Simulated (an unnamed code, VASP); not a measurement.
**As in VASP and in the unnamed code**

File INCAR:

```
SYSTEM = As
ALGO = Normal
EDIFF = 1E-6
ENCUT = 500
GGA_COMPAT = .False.
ISIF = 2
ISMEAR = 1
LASPH = .True.
LCHARG = .True.
LELF = .True.
LREAL = .False.
LVHAR = .True.
LWAVE = .False.
NBANDS = 12
NELM = 120
PREC = Accurate
SIGMA = 0.1
```

The input KPOINTS:

```
k-points
0
Gamma
  10 10 10
  0 0 0
```

File POSCAR:

```
As
1.0
    1.8799878575      1.0854114956      3.3276505507
   -1.8799878575      1.0854114956      3.3276505507
    0.0000000000     -2.1708229912      3.3276505507
As
2
Direct
    0.7695128170      0.7695128170      0.7695128170
    0.2304871830      0.2304871830      0.2304871830
```

Input for the unnamed code:

```yaml
crystal:
  lattice:
    - [1.8799878575, 1.0854114956, 3.3276505507]
    - [-1.8799878575, 1.0854114956, 3.3276505507]
    - [0.0, -2.1708229912, 3.3276505507]
  atoms:
    - { symbol: As, position: [0.769512817, 0.769512817, 0.769512817] }
    - { symbol: As, position: [0.230487183, 0.230487183, 0.230487183] }
hamiltonian:
  xc: lda
  pseudopotentials:
    kind: paw
    paw:
      As: "pseudopotentials/As.paw"
basis:
  ecutwfc: 420
  fft_grid_basis: typed
kpoints:
  mp_grid: { grid: [10, 10, 10], shift: [0, 0, 0] }
magnetization:
  spin_polarized: false
scf:
  occupations: { method: methfessel_paxton, width: 0.1 }
  lower_state_search: "off"
output:
  stress: true
```

Alike in both runs: task single point; functional LDA; k mesh 10 × 10 × 10; occupations methfessel-paxton of order 1, width 0.1 eV; no spin polarisation.

```csv
,VASP,unnamed code
version,VASP 6.6.1,unnamed code
potentials or method,"VASP PAW LDA potentials, release 64 (As), cutoff 500 eV","plane waves (420 eV) with PAW, scalar-relativistic"
valence electrons in the cell,10,30
```

The unnamed code gave:

```
pressure (GPa)                                                : 0.0
traceless stress, the component that is largest in VASP (GPa) : -0.11
```

**Question.** Estimate VASP's values.

**Answer.** Pressure (GPa): 0.5; traceless stress, the component that is largest in VASP (GPa): -0.22.

LDA's correlation is that of Perdew and Zunger in VASP and of Perdew and Wang (1992) in the unnamed code. VASP's potentials hold 10 valence electrons a cell and the unnamed code's 30, so a difference there can come from the potentials and not from the codes.

Cost of the runs:

- unnamed code: 2 s of wall time on 2 threads of an Arm Neoverse V1, started by `dft run input.yaml --threads 2 --pin off --max-ram 5120MiB --backend cpu --events-out ev --progress --plain --runs-dir out`.

Each time is that of a single run on a shared host, so it is rough. A time includes anything else that the run computed. The unnamed code was a development build. These times show the scale of the cost.
